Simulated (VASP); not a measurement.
# LaTiN2 (I4_1/amd) in VASP: single point with PBE

Aim: the single point of LaTiN2 with PBE.

Program: VASP 6.6.1. These are calculated values, not measurements. Logs are shortened: lines on timing, memory, paths and dates and some standing lists are left out, and cuts for length are marked.

### Step 1. The cell of the first run

The structure is tetragonal, space group I4_1/amd (No. 141). The conventional cell has a = 4.673 Å, b = 4.673 Å, c = 11.753 Å, α = 90.00°, β = 90.00°, γ = 90.00°. Within 3.5 Å of La (site symmetry -4m2) lie 6 N at 2.38 to 3.42 Å and 4 Ti at 3.30 Å. Within 3.4 Å of Ti (site symmetry -4m2) lie 6 N at 2.38 to 2.46 Å and 4 La at 3.30 Å. N (site symmetry 2mm) has 2 La at 2.38 Å and 3 Ti at 2.38 to 2.46 Å and 2 N at 3.06 Å within 3.2 Å.

### Step 2. Single point, PBE

Input file POSCAR:

```
LaTiN2
1.0
    0.0000000000      4.6726410000      0.0000000000
    4.6726410000      0.0000000000      0.0000000000
    2.3363210000      2.3363210000     -5.8763720000
La Ti N
2 2 4
Direct
    0.6250000000      0.3750000000      0.2500000000
    0.3750000000      0.6250000000      0.7500000000
    0.8750000000      0.1250000000      0.7500000000
    0.1250000000      0.8750000000      0.2500000000
    0.3342500000      0.0842500000      0.8315000000
    0.0842500000      0.3342500000      0.3315000000
    0.6657500000      0.9157500000      0.1685000000
    0.9157500000      0.6657500000      0.6685000000
```

Input file INCAR.step1:

```
SYSTEM = LaTiN2
PREC     = Accurate       ! precision mode
ENCUT    = 520            ! plane-wave cutoff, eV
EDIFF    = 1E-7           ! SCF threshold, eV
ISMEAR   = 0              ! smearing method
SIGMA    = 0.0909         ! smearing width, eV
LREAL    = .FALSE.        ! projectors in reciprocal space
LASPH    = .TRUE.         ! aspherical terms in the spheres
NELM     = 100            ! most SCF steps
ALGO     = Normal         ! electronic algorithm
ISIF     = 2              ! what is computed and relaxed
LWAVE    = .FALSE.        ! write WAVECAR
LCHARG   = .TRUE.         ! write CHGCAR
LMAXMIX  = 6              ! l up to which the mixer works
GGA      = PE             ! functional
NBANDS   = 43             ! bands
```

Input file KPOINTS.step1:

```
regular mesh
0
G
  8 8 8
  0 0 0
```

Input file INCAR.step2:

```
SYSTEM = LaTiN2
PREC     = Accurate       ! precision mode
ENCUT    = 520            ! plane-wave cutoff, eV
EDIFF    = 1E-7           ! SCF threshold, eV
ISMEAR   = -5             ! smearing method
SIGMA    = 0.0909         ! smearing width, eV
LREAL    = .FALSE.        ! projectors in reciprocal space
LASPH    = .TRUE.         ! aspherical terms in the spheres
NELM     = 100            ! most SCF steps
ALGO     = Normal         ! electronic algorithm
ISIF     = 2              ! what is computed and relaxed
LWAVE    = .FALSE.        ! write WAVECAR
LCHARG   = .FALSE.        ! write CHGCAR
LMAXMIX  = 6              ! l up to which the mixer works
GGA      = PE             ! functional
LORBIT   = 11             ! projections on sites
NBANDS   = 43             ! bands
NEDOS    = 2001           ! points of the DOS
ICHARG   = 11             ! starting density
```

Input file KPOINTS.step2:

```
regular mesh
0
G
  12 12 12
  0 0 0
```

Potentials or basis: VASP PAW PBE potentials, release 64 (La, Ti_sv, N).

Command:

```
> cat potpaw_PBE.64/La/POTCAR potpaw_PBE.64/Ti_sv/POTCAR potpaw_PBE.64/N/POTCAR > POTCAR
> cp INCAR.step1 INCAR
> cp KPOINTS.step1 KPOINTS
> mpirun -np 1 vasp_std > vasp.out
> cp INCAR.step2 INCAR
> cp KPOINTS.step2 KPOINTS
> mpirun -np 1 vasp_std > vasp.out
```

OUTCAR:

```text
SYSTEM = LaTiN2
   PREC = Accurate
   ENCUT = 520
   EDIFF = 1E-7
   ISMEAR = -5
   LREAL = .FALSE.
   LASPH = .TRUE.
   NELM = 100
   ISIF = 2
   GGA = PE
   LORBIT = 11
   ICHARG = 11

 ion  position               nearest neighbor table
   1  0.625  0.375  0.250-   7 2.38   6 2.38   7 2.38   6 2.38
   2  0.375  0.625  0.750-   8 2.38   5 2.38   8 2.38   5 2.38
   3  0.875  0.125  0.750-
   4  0.125  0.875  0.250-
   5  0.334  0.084  0.831-   2 2.38   2 2.38
   6  0.084  0.334  0.331-   1 2.38   1 2.38
   7  0.666  0.916  0.169-   1 2.38   1 2.38
   8  0.916  0.666  0.669-   2 2.38   2 2.38

  LATTYP: Found a body centered tetragonal cell.
 ALAT       =     4.6726410000
 C/A-ratio  =     2.5152251157

  Lattice vectors:

 A1 = (  -2.3363210000,   2.3363200000,   5.8763720000)
 A2 = (   2.3363200000,  -2.3363210000,   5.8763720000)
 A3 = (   2.3363210000,   2.3363210000,  -5.8763720000)

Analysis of symmetry for initial positions (statically):
=====================================================================
 Subroutine PRICEL returns:
 Original cell was already a primitive cell.

 Routine SETGRP: Setting up the symmetry group for a
 body centered tetragonal supercell.

 Subroutine GETGRP returns: Found 16 space group operations
 (whereof  4 operations were pure point group operations)
 out of a pool of 16 trial point group operations.

The static configuration has the point symmetry C_2h.
 The point group associated with its full space group is D_4h.

Analysis of symmetry for dynamics (positions and initial velocities):
=====================================================================
 Subroutine PRICEL returns:
 Original cell was already a primitive cell.

 Routine SETGRP: Setting up the symmetry group for a
 body centered tetragonal supercell.

 Subroutine GETGRP returns: Found 16 space group operations
 (whereof  4 operations were pure point group operations)
 out of a pool of 16 trial point group operations.

The dynamic configuration has the point symmetry C_2h.
 The point group associated with its full space group is D_4h.

 Subroutine INISYM returns: Found 16 space group operations
 (whereof  4 operations are pure point group operations),
 and found     1 'primitive' translations

----------------------------------------------------------------------------------------

                                     Primitive cell

  volume of cell :     128.3022

  direct lattice vectors                    reciprocal lattice vectors
     0.000000000  4.672641000  0.000000000     0.000000000  0.214011733  0.085086531
     4.672641000  0.000000000  0.000000000     0.214011733  0.000000000  0.085086531
     2.336321000  2.336321000 -5.876372000     0.000000000  0.000000000 -0.170173025

  length of vectors
     4.672641000  4.672641000  6.741553197     0.230305753  0.230305753  0.170173025

  position of ions in fractional coordinates (direct lattice)
     0.625000000  0.375000000  0.250000000
     0.375000000  0.625000000  0.750000000
     0.875000000  0.125000000  0.750000000
     0.125000000  0.875000000  0.250000000
     0.334250000  0.084250000  0.831500000
     0.084250000  0.334250000  0.331500000
     0.665750000  0.915750000  0.168500000
     0.915750000  0.665750000  0.668500000

  ion indices of the primitive-cell ions
   primitive index   ion index
                 1           1
                 2           2
                 3           3
                 4           4
                 5           5
                 6           6
                 7           7
                 8           8

----------------------------------------------------------------------------------------

 KPOINTS: regular mesh

Automatic generation of k-mesh.
 Grid dimensions read from file:
 generate k-points for:   12   12   12

 Generating k-lattice:

  Cartesian coordinates                     Fractional coordinates (reciprocal lattice)
     0.000000000  0.017834311  0.007090544     0.083333333  0.000000000 -0.000000000
     0.017834311  0.000000000  0.007090544     0.000000000  0.083333333 -0.000000000
     0.000000000  0.000000000 -0.014181085     0.000000000  0.000000000  0.083333333

  Length of vectors
     0.019192146  0.019192146  0.014181085

  Shift w.r.t. Gamma in fractional coordinates (k-lattice)
     0.000000000  0.000000000  0.000000000

 TETIRR: Found   4878 inequivalent tetrahedra from    10368

 Subroutine IBZKPT returns following result:
 ===========================================

 Found    163 irreducible k-points:

 Following reciprocal coordinates:
            Coordinates               Weight
  0.000000  0.000000  0.000000      1.000000
  0.083333  0.000000  0.000000      8.000000
  0.166667  0.000000  0.000000      8.000000
  0.250000  0.000000  0.000000      8.000000
  0.333333  0.000000  0.000000      8.000000
  0.416667  0.000000  0.000000      8.000000
[... 16 lines left out ...]
  0.500000  0.166667  0.000000     16.000000
 -0.416667  0.166667 -0.000000     16.000000
 [... further k-points ...]
   k-points           NKPTS =    163   k-points in BZ     NKDIM =    163   number of bands    NBANDS=     43
   number of dos      NEDOS =   2001   number of ions     NIONS =      8
   total plane-waves  NPLWV =  64800
   dimension x,y,z NGX =    36 NGY =   36 NGZ =   50
   dimension x,y,z NGXF=    72 NGYF=   72 NGZF=  100
   ions per type =               2   2   4
   NGX,Y,Z   is equivalent  to a cutoff of  12.81, 12.81, 12.33 a.u.
   NGXF,Y,Z  is equivalent  to a cutoff of  25.62, 25.62, 24.66 a.u.
 SYSTEM =  LaTiN2
   PREC   = accura    normal or accurate (medium, high low for compatibility)
   ISTART =      0    job   : 0-new  1-cont  2-samecut
   ICHARG =     11    charge: 1-file 2-atom 10-const
   ISPIN  =      1    spin polarized calculation?
   LNONCOLLINEAR =      F non collinear calculations
   LSORBIT =      F    spin-orbit coupling
   LASPH  =      T    aspherical Exc in radial PAW
   ENCUT  =  520.0 eV  38.22 Ry    6.18 a.u.   8.69  8.69 12.53*2*pi/ulx,y,z
   NELM   =    100;   NELMIN=  2; NELMDL=  0     # of ELM steps
   EDIFF  = 0.1E-06   stopping-criterion for ELM
   LREAL  =      F    real-space projection
   EDIFFG = 0.1E-05   stopping-criterion for IOM
   NSW    =      0    number of steps for IOM
   IBRION =     -1    ionic relax: 0-MD 1-quasi-New 2-CG
   NFREE  =      0    steps in history (QN), initial steepest desc. (CG)
   ISIF   =      2    stress and relaxation
   ISYM   =      2    0-nonsym 1-usesym 2-fastsym
   POTIM  = 0.5000    time-step for ionic-motion
   TEBEG  =    0.0;   TEEND  =   0.0 temperature during run
   PSTRESS=    0.0 pullay stress
   NELECT =      66.0000    total number of electrons
   NUPDOWN=      -1.0000    fix difference up-down
   EMIN   =  10.00;   EMAX   =-10.00  energy-range for DOS
   EFERMI =   0.00;   METHOD = LEGACY
   ISMEAR =    -5;   SIGMA  =   0.09  broadening in eV -4-tet -1-fermi 0-gaus
   EFERMI_NEDOS =   21; number of points for ismear=-14 and -15
   IALGO  =     38    algorithm
   IMIX   =      4    mixing-type and parameters
     AMIX     =   0.40;   BMIX     =  1.00
     AMIX_MAG =   1.60;   BMIX_MAG =  1.00
  volume/ion in A,a.u.               =      16.04       108.23
  Fermi-wavevector in a.u.,A,eV,Ry     =   1.311731  2.478812 23.410703  1.720638
  Thomas-Fermi vector in A             =   2.442172
   LORBIT       =     11    0 simple, 1 ext, 2 COOP (PROOUT), +10 PAW based schemes
   GGA     = PE    functional components
   LHFCALC =     F    Hartree Fock is set to
   AEXX    =    0.0000 exact exchange contribution
   IVDW    =     0    specifies the selected vdW correction
   LEPSILON=     F    determine dielectric tensor
   LRPA    =     F    only Hartree local field effects (RPA)
 non-spin polarized calculation
 Fermi weights with tetrahedron method with Bloechl corrections
  energy-cutoff  :      520.00
  volume of cell :      128.30
 maximum number of plane-waves:      3509

 number of electron      65.9999998 magnetization

 Free energy of the ion-electron system (eV)
  ---------------------------------------------------
  ext. energy  EPLUGINS =         0.00000000
  ---------------------------------------------------
  free energy    TOTEN  =       -65.26445560 eV

  energy without entropy =      -65.26445560  energy(sigma->0) =      -65.26445560

 E-fermi :   8.1983     XC(G=0): -10.8008

 val. band max:        8.1961907697   @ k =  -0.4167   0.0833  -0.0000
 cond. band min:       8.1749288066   @ k =   0.2500   0.2500   0.0833
 fundamental gap:     -0.0212619631
 Fermi energy:         8.1983038093

 k-point     1 :       0.0000    0.0000    0.0000
  band No.  band energies     occupation
      1     -50.0089      2.00000
      2     -50.0060      2.00000
      3     -26.4518      2.00000
      4     -26.4203      2.00000
      5     -26.0966      2.00000
      6     -26.0966      2.00000
[... 35 lines left out ...]
     42       9.7390      0.00000
     43      10.3295      0.00000

 k-point     2 :       0.0833    0.0000    0.0000
  band No.  band energies     occupation
      1     -50.0088      2.00000
      2     -50.0060      2.00000
      3     -26.4514      2.00000
      4     -26.4207      2.00000
      5     -26.0970      2.00000
      6     -26.0967      2.00000
[... 1004 lines left out ...]
 k-point    24 :      -0.4167    0.1667   -0.0000
  band No.  band energies     occupation
      1     -50.0081      2.00000
      2     -50.0066      2.00000
      3     -26.4445      2.00000
      4     -26.4278      2.00000
      5     -26.1012      2.00000
      6     -26.0987      2.00000
[... 35 lines left out ...]
     42      10.3280      0.00000
     43      10.6013      0.00000

 [... further k-points ...]

------------------------ aborting loop because EDIFF is reached ----------------------------------------

  FORCE on cell =-STRESS in cart. coord.  units (eV):
  Direction    XX          YY          ZZ          XY          YZ          ZX
  --------------------------------------------------------------------------------------
  -------------------------------------------------------------------------------------
  Total       -2.8457116     -2.8457116    -18.0727394     -0.0000000      0.0000015      0.0000015
  in kB      -35.5359027    -35.5359027   -225.6838369     -0.0000000      0.0000192      0.0000192
  external PRESSURE =     -98.9185474 kB  Pullay stress =       0.0000000 kB

 VOLUME and BASIS-vectors are now :
 -----------------------------------------------------------------------------
  energy-cutoff  :      520.00
  volume of cell :      128.30
      direct lattice vectors                 reciprocal lattice vectors
     0.000000000  4.672641000  0.000000000     0.000000000  0.214011733  0.085086531
     4.672641000  0.000000000  0.000000000     0.214011733  0.000000000  0.085086531
     2.336321000  2.336321000 -5.876372000     0.000000000  0.000000000 -0.170173025

 POSITION                                       TOTAL-FORCE (eV/Angst)
 -----------------------------------------------------------------------------------
      2.33632      3.50448     -1.46909         0.000000     -0.000000      0.000000
      4.67264      3.50448     -4.40728        -0.000000     -0.000000      0.000000
      2.33632      5.84080     -4.40728         0.000000      0.000000      0.000000
      4.67264      1.16816     -1.46909        -0.000000      0.000000      0.000000
      2.33632      3.50448     -4.88620         0.000000      0.000000     -0.277293
      2.33632      1.16816     -1.94802         0.000000      0.000000     -0.277293
      4.67264      3.50448     -0.99017        -0.000000     -0.000000      0.277293
      4.67264      5.84080     -3.92835        -0.000000     -0.000000      0.277293
 -----------------------------------------------------------------------------------
    total drift:                                0.000000     -0.000000      0.000000

  FREE ENERGIE OF THE ION-ELECTRON SYSTEM (eV)
  ---------------------------------------------------
  free  energy   TOTEN  =       -65.2644556033 eV

  energy  without entropy=      -65.2644556033  energy(sigma->0) =      -65.26445560

 total charge

# of ion       s       p       d       f       tot
--------------------------------------------------
    1        2.027   5.665   0.877   0.259   8.828
    2        2.027   5.665   0.877   0.259   8.828
    3        2.140   6.089   1.721   0.000   9.950
    4        2.140   6.089   1.721   0.000   9.950
    5        1.266   2.330   0.000   0.000   3.596
    6        1.266   2.330   0.000   0.000   3.596
    7        1.266   2.330   0.000   0.000   3.596
    8        1.266   2.330   0.000   0.000   3.596
--------------------------------------------------
tot         13.397  32.828   5.197   0.518  51.941
```

It took 51 min on 1 thread of Intel Xeon 8259CL, shared host; peak memory 0.87 GiB.

Results:

| Item | Value |
| --- | --- |
| Valence electrons inside the program's atomic spheres | La 8.83; Ti 9.95; N 3.60 |

Caveat: spin-orbit coupling is left out, which moves the levels of the heavy elements.
